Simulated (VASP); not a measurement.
Input of a VASP 6.6.1 run:

INCAR

```
ALGO = Normal ; DIPOL = 0.5 0.5 0.477
EDIFF = 1E-6 ; ENCUT = 520
GGA = PS ; IDIPOL = 3
ISIF = 2 ; ISMEAR = 0
LASPH = T ; LCHARG = T
LDIPOL = T ; LELF = T
LREAL = Auto ; LVACPOTAV = T
LVHAR = T ; LWAVE = F
NBANDS = 53 ; NELM = 80
PREC = Accurate ; SIGMA = 0.1
```

KPOINTS

```
k-points
0
Gamma
  7 7 1
```

POSCAR

```
Al10Cu4S
1.0
    4.8278486175      0.0000000000      0.0000000000
   -2.4139243087      4.2377626291      0.0000000000
    0.0000000000      0.0000000000     27.4755252581
Al Cu S
10 4 1
Direct
    0.4093199579      0.8186399157      0.3093662422
    0.0906800422      0.1813600843      0.3093662422
    0.7500000000      0.5000000000      0.3585125393
    0.2500000000      0.5000000000      0.4144576744
    0.9035869149      0.8071738298      0.4630435597
    0.5866428096      0.1732856192      0.4649264423
    0.2401144322      0.4802288645      0.5143846486
    0.7389684637      0.4779369275      0.5763322424
    0.3835248994      0.7670497987      0.6188290609
    0.0812024273      0.1624048546      0.6140874205
    0.7500000000      0.0000000000      0.3864851068
    0.2500000000      0.0000000000      0.3864851068
    0.2408400749     -0.0211152110      0.5408978434
    0.7380447141     -0.0211152110      0.5408978434
    0.8564902547      0.7129805094      0.6602829853
```

Potentials or basis: VASP PAW PBE potentials, release 64 (Al, Cu, S).

Run with:

```sh
$ cat potpaw_PBE.64/Al/POTCAR potpaw_PBE.64/Cu/POTCAR potpaw_PBE.64/S/POTCAR > POTCAR
$ mpirun -np 1 vasp_std > vasp.out
```

Problem. Predict the band gap on the k mesh.

Solution. Zero (bands 40 and 41 overlap by 0.68 eV).

Problem. Estimate the largest force.

Solution. 0.222 eV/Å.

Forces in eV/Å, atoms in the order of the input:
```
Al   0.000  0.089 -0.111
Al   0.000 -0.063 -0.061
Al   0.000  0.024 -0.214
Al   0.000 -0.011 -0.080
Al   0.000 -0.004 -0.007
Al   0.000  0.000 -0.001
Al   0.000  0.000 -0.001
Al   0.000  0.000  0.014
Al   0.000  0.011  0.021
Al   0.000 -0.012  0.026
Cu  -0.045 -0.016  0.216
Cu   0.045 -0.016  0.216
Cu   0.002 -0.003 -0.011
Cu  -0.002 -0.003 -0.011
S    0.000  0.004  0.003
```

Caveat: the PAW data sets were made with another functional, which shifts forces and pressure a little. With open d or f shells a metallic result of PBEsol can be an artefact of self-interaction; +U or a hybrid may open a gap.

Cost: the PBEsol single point behind this (15 atoms in its input) took 37 min of wall time on one MPI rank of Intel Xeon 8259CL. The host was shared, so the time is rough.
